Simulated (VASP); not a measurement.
# SiC (P6_3mc) in VASP: single point with PBE

Aim: the single point of SiC with PBE.

Program: VASP 6.6.1. These are calculated values, not measurements. Logs are shortened: lines on timing, memory, paths and dates and some standing lists are left out, and cuts for length are marked.

## Step 1: The cell of the first run

It takes space group P6_3mc (No. 186, hexagonal). The conventional cell has a = 3.076 Å, b = 3.076 Å, c = 10.071 Å, α = 90.00°, β = 90.00°, γ = 120.00°. Within 2.5 Å of Si (site symmetry 3m) lie 4 C at 1.88 to 1.89 Å. Si (site symmetry 3m) has 4 C at 1.88 to 1.89 Å within 2.5 Å. Within 2.5 Å of C (site symmetry 3m) lie 4 Si at 1.88 to 1.89 Å. C (site symmetry 3m) has 4 Si at 1.88 to 1.89 Å within 2.5 Å.

## Step 2: Single point, PBE

File INCAR:

```
PREC = Accurate
ENCUT = 600
EDIFF = 1E-6
ISMEAR = 0
SIGMA = 0.01
LREAL = False
LASPH = True
NELM = 120
ALGO = Normal
ISIF = 2
LWAVE = False
LCHARG = False
GGA = PE
NBANDS = 26
GGA_COMPAT = False
```

File KPOINTS:

```
regular mesh
0
Gamma
  7 7 2
```

File POSCAR:

```
SiC
1.0
    3.0756941500      0.0000000000      0.0000000000
   -1.5378470700      2.6636292700      0.0000000000
    0.0000000000      0.0000000000     10.0706464800
Si C
4 4
Direct
    0.6666666685      0.3333333283      0.9378419795
    0.3333333264      0.6666666679      0.4378419795
    0.0000000000      0.0000000000      0.6878943803
    0.0000000000      0.0000000000      0.1878943803
    0.6666666685      0.3333333283      0.7498025896
    0.3333333264      0.6666666679      0.2498025896
    0.0000000000      0.0000000000      0.5004600499
    0.0000000000      0.0000000000      0.0004600499
```

Potentials or basis: VASP PAW PBE potentials, release 64 (Si, C).

Started as:

```bash
> cat potpaw_PBE.64/Si/POTCAR potpaw_PBE.64/C/POTCAR > POTCAR
> mpirun -np 1 vasp_std > vasp.out
```

OUTCAR:

```text
PREC = Accurate
   ENCUT = 600
   EDIFF = 1E-6
   ISMEAR = 0
   LREAL = False
   LASPH = True
   NELM = 120
   ISIF = 2
   GGA = PE

 ion  position               nearest neighbor table
   1  0.667  0.333  0.938-   8 1.88   8 1.88   8 1.88   5 1.89   3 3.08   3 3.08   3 3.08   4 3.08
                             4 3.08   4 3.08
   2  0.333  0.667  0.438-   7 1.88   7 1.88   7 1.88   6 1.89   4 3.08   4 3.08   4 3.08   3 3.08
                             3 3.08   3 3.08
   3  0.000  0.000  0.688-   5 1.88   5 1.88   5 1.88   7 1.89   1 3.08   1 3.08   1 3.08   2 3.08
                             2 3.08   2 3.08
   4  0.000  0.000  0.188-   6 1.88   6 1.88   6 1.88   8 1.89   2 3.08   2 3.08   2 3.08   1 3.08
                             1 3.08   1 3.08
   5  0.667  0.333  0.750-   3 1.88   3 1.88   3 1.88   1 1.89
   6  0.333  0.667  0.250-   4 1.88   4 1.88   4 1.88   2 1.89
   7  0.000  0.000  0.500-   2 1.88   2 1.88   2 1.88   3 1.89
   8  0.000  0.000  0.000-   1 1.88   1 1.88   1 1.88   4 1.89

  LATTYP: Found a hexagonal cell.
 ALAT       =     3.0756941500
 C/A-ratio  =     3.2742678527

  Lattice vectors:

 A1 = (   3.0756941500,   0.0000000000,   0.0000000000)
 A2 = (  -1.5378470700,   2.6636292700,   0.0000000000)
 A3 = (   0.0000000000,   0.0000000000,  10.0706464800)

Analysis of symmetry for initial positions (statically):
=====================================================================
 Subroutine PRICEL returns:
 Original cell was already a primitive cell.

 Routine SETGRP: Setting up the symmetry group for a
 hexagonal supercell.

 Subroutine GETGRP returns: Found 12 space group operations
 (whereof  6 operations were pure point group operations)
 out of a pool of 24 trial point group operations.

The static configuration has the point symmetry C_3v.
 The point group associated with its full space group is C_6v.

Analysis of symmetry for dynamics (positions and initial velocities):
=====================================================================
 Subroutine PRICEL returns:
 Original cell was already a primitive cell.

 Routine SETGRP: Setting up the symmetry group for a
 hexagonal supercell.

 Subroutine GETGRP returns: Found 12 space group operations
 (whereof  6 operations were pure point group operations)
 out of a pool of 24 trial point group operations.

The dynamic configuration has the point symmetry C_3v.
[... 106 lines left out ...]
   NSW    =      0    number of steps for IOM
   IBRION =     -1    ionic relax: 0-MD 1-quasi-New 2-CG
   NFREE  =      0    steps in history (QN), initial steepest desc. (CG)
   ISIF   =      2    stress and relaxation
   ISYM   =      2    0-nonsym 1-usesym 2-fastsym
   POTIM  = 0.5000    time-step for ionic-motion
   TEBEG  =    0.0;   TEEND  =   0.0 temperature during run
   PSTRESS=    0.0 pullay stress
   NELECT =      32.0000    total number of electrons
   NUPDOWN=      -1.0000    fix difference up-down
   EMIN   =  10.00;   EMAX   =-10.00  energy-range for DOS
   EFERMI =   0.00;   METHOD = LEGACY
   ISMEAR =     0;   SIGMA  =   0.01  broadening in eV -4-tet -1-fermi 0-gaus
   EFERMI_NEDOS =   21; number of points for ismear=-14 and -15
   IALGO  =     38    algorithm
   IMIX   =      4    mixing-type and parameters
     AMIX     =   0.40;   BMIX     =  1.00
     AMIX_MAG =   1.60;   BMIX_MAG =  1.00
  volume/ion in A,a.u.               =      10.31        69.60
  Fermi-wavevector in a.u.,A,eV,Ry     =   1.193897  2.256138 19.393597  1.425389
  Thomas-Fermi vector in A             =   2.329900
   LORBIT       =      0    0 simple, 1 ext, 2 COOP (PROOUT), +10 PAW based schemes
   GGA     = PE    functional components
   LHFCALC =     F    Hartree Fock is set to
   AEXX    =    0.0000 exact exchange contribution
   IVDW    =     0    specifies the selected vdW correction
   LEPSILON=     F    determine dielectric tensor
   LRPA    =     F    only Hartree local field effects (RPA)
 non-spin polarized calculation
 Gauss-broadening in eV      SIGMA  =   0.01
  energy-cutoff  :      600.00
  volume of cell :       82.50
 maximum number of plane-waves:      2776
 NGX is ok and might be reduce to    28

 number of electron      32.0000001 magnetization

 Free energy of the ion-electron system (eV)
  ---------------------------------------------------
  ext. energy  EPLUGINS =         0.00000000
  ---------------------------------------------------
  free energy    TOTEN  =       -60.22931323 eV

  energy without entropy =      -60.22931323  energy(sigma->0) =      -60.22931323

 E-fermi :   8.2810     XC(G=0): -11.3668

 val. band max:        8.2116304338   @ k =   0.0000   0.0000   0.0000
 cond. band min:      10.6206450108   @ k =   0.4286   0.0000   0.0000
 fundamental gap:      2.4090145770
 Fermi energy:         8.2809641673

 k-point     1 :       0.0000    0.0000    0.0000
  band No.  band energies     occupation
      1      -7.2950      2.00000
      2      -6.1151      2.00000
      3      -6.0786      2.00000
      4      -3.7183      2.00000
      5      -0.4168      2.00000
      6       3.8239      2.00000
[... 453 lines left out ...]
     25      17.8829      0.00000
     26      17.8831      0.00000

------------------------ aborting loop because EDIFF is reached ----------------------------------------

  FORCE on cell =-STRESS in cart. coord.  units (eV):
  Direction    XX          YY          ZZ          XY          YZ          ZX
  --------------------------------------------------------------------------------------
  -------------------------------------------------------------------------------------
  Total        1.9485500      1.9485500      1.8629273      0.0000000      0.0000000      0.0000000
  in kB       37.8397158     37.8397159     36.1769711      0.0000001      0.0000000      0.0000000
  external PRESSURE =      37.2854676 kB  Pullay stress =       0.0000000 kB

 VOLUME and BASIS-vectors are now :
 -----------------------------------------------------------------------------
  energy-cutoff  :      600.00
  volume of cell :       82.50
      direct lattice vectors                 reciprocal lattice vectors
     3.075694150  0.000000000  0.000000000     0.325129857  0.187713810  0.000000000
    -1.537847070  2.663629270  0.000000000     0.000000000  0.375427621  0.000000000
     0.000000000  0.000000000 10.070646480     0.000000000  0.000000000  0.099298491

 POSITION                                       TOTAL-FORCE (eV/Angst)
 -----------------------------------------------------------------------------------
      1.53785      0.88788      9.44468        -0.000000      0.000000     -0.001398
     -0.00000      1.77575      4.40935         0.000000      0.000000     -0.001398
      0.00000      0.00000      6.92754        -0.000000      0.000000      0.002439
      0.00000      0.00000      1.89222         0.000000      0.000000      0.002439
      1.53785      0.88788      7.55100        -0.000000     -0.000000      0.002106
     -0.00000      1.77575      2.51567         0.000000      0.000000      0.002106
      0.00000      0.00000      5.03996        -0.000000      0.000000     -0.003146
      0.00000      0.00000      0.00463         0.000000      0.000000     -0.003146
 -----------------------------------------------------------------------------------
    total drift:                                0.000003      0.000003      0.000052

  FREE ENERGIE OF THE ION-ELECTRON SYSTEM (eV)
  ---------------------------------------------------
  free  energy   TOTEN  =       -60.2293132274 eV

  energy  without entropy=      -60.2293132274  energy(sigma->0) =      -60.22931323
```

OSZICAR:

```text
N       E                     dE             d eps       ncg     rms          rms(c)
DAV:   1     0.799458692613E+02    0.79946E+02   -0.15975E+04   832   0.126E+03
DAV:   2    -0.600990064557E+02   -0.14004E+03   -0.12888E+03  1132   0.198E+02
DAV:   3    -0.675938063083E+02   -0.74948E+01   -0.74422E+01  1116   0.420E+01
DAV:   4    -0.676857753413E+02   -0.91969E-01   -0.91844E-01  1120   0.551E+00
DAV:   5    -0.676873862642E+02   -0.16109E-02   -0.16100E-02  1072   0.689E-01    0.177E+01
DAV:   6    -0.604291373960E+02    0.72582E+01   -0.19386E+01  1050   0.193E+01    0.796E+00
DAV:   7    -0.602629478591E+02    0.16619E+00   -0.21548E+00  1118   0.658E+00    0.340E+00
DAV:   8    -0.602317019003E+02    0.31246E-01   -0.11604E-01  1026   0.162E+00    0.102E+00
DAV:   9    -0.602287293527E+02    0.29725E-02   -0.17509E-02  1048   0.714E-01    0.159E-01
DAV:  10    -0.602292257038E+02   -0.49635E-03   -0.14609E-03  1044   0.188E-01    0.782E-02
DAV:  11    -0.602293102751E+02   -0.84571E-04   -0.19715E-04   966   0.862E-02    0.162E-02
DAV:  12    -0.602293122302E+02   -0.19552E-05   -0.85612E-06  1080   0.155E-02    0.616E-03
DAV:  13    -0.602293132274E+02   -0.99716E-06   -0.60332E-07   680   0.427E-03
   1 F= -.60229313E+02 E0= -.60229313E+02  d E =-.152744E-24
```

Wall time 64 s (1 thread of Intel Xeon 8481C, shared host); peak memory 0.23 GiB.

Results:

- Free energy: -60.2293 eV
- Pressure: 3.7 GPa
- Largest force: 0.003 eV/Å
- Band gap on the k mesh: 2.41 eV (least direct gap 3.48 eV)

Forces on the atoms (eV/Å):
```
Si   0.000  0.000 -0.001
Si   0.000  0.000 -0.001
Si   0.000  0.000  0.002
Si   0.000  0.000  0.002
C    0.000  0.000  0.002
C    0.000  0.000  0.002
C    0.000  0.000 -0.003
C    0.000  0.000 -0.003
```

Levels at points of the mesh, in eV from the valence-band top:
```
           k point  band 14  band 15  band 16  band 17  band 18  band 19
(0.00, 0.00, 0.00)    -0.05     0.00     0.00     5.12     5.69     6.32
(0.00, 0.00, 0.50)    -0.21    -0.21    -0.21     5.32     5.32     6.79
```

Caveat: the cell stands under pressure. A k mesh can miss the band edges.
